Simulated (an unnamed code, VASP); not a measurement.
PbS: VASP beside the unnamed code

```
CELL_PARAMETERS angstrom
3.94595 0.00000 0.00000
0.00000 3.94595 0.00000
0.00000 0.00000 3.36137
ATOMIC_POSITIONS crystal
Pb 0.00000 0.00000 0.00000
S 0.50000 0.50000 0.50000
```

Change from the starting cell: strain +0.080 along x and y, -0.080 along z, atoms carried along.

Alike in both runs: task single point; functional LDA; k mesh 14 × 14 × 14; occupations gaussian, width 0.15 eV; no spin polarisation.

|  | VASP | unnamed code |
| --- | --- | --- |
| version | VASP 6.6.1 | unnamed code |
| potentials or method | VASP PAW LDA potentials, release 64 (Pb_d, S) | scalar-relativistic, plane waves, PAW |
| plane-wave cutoff (eV) | 520 | 420 |
| valence electrons in the cell | 20 | 20 |

```tsv
	VASP	unnamed code	unnamed code less VASP
gap on the k mesh at the Fermi level (eV)	none	none	-
pressure (GPa)	-7.6	-7.6	-0.02
traceless stress, the component that is largest in VASP (GPa)	5.89	5.88	-0.006
```

LDA's correlation is that of Perdew and Zunger in VASP and of Perdew and Wang (1992) in the unnamed code. A gap of «none» marks a metal or a gap that the smearing closes.

Neither program's run includes spin-orbit coupling.

Cost of the runs:

|  | VASP | unnamed code |
| --- | --- | --- |
| wall time | not given | 13 s |
| run on | 1 core | 1 thread |
| processor | Intel Xeon 6975P-C (Granite Rapids) | not recorded |
| launch command | `mpirun -np 1 vasp_std > vasp.out` | `dft run input.yaml --threads 1 --pin off --max-ram 1228MiB --backend cpu --events-out ev --progress --plain --runs-dir out` |

Each time is that of a single run on a shared host, so it is rough. A time includes anything else that the run computed. The unnamed code was a development build. These times show the scale of the cost.
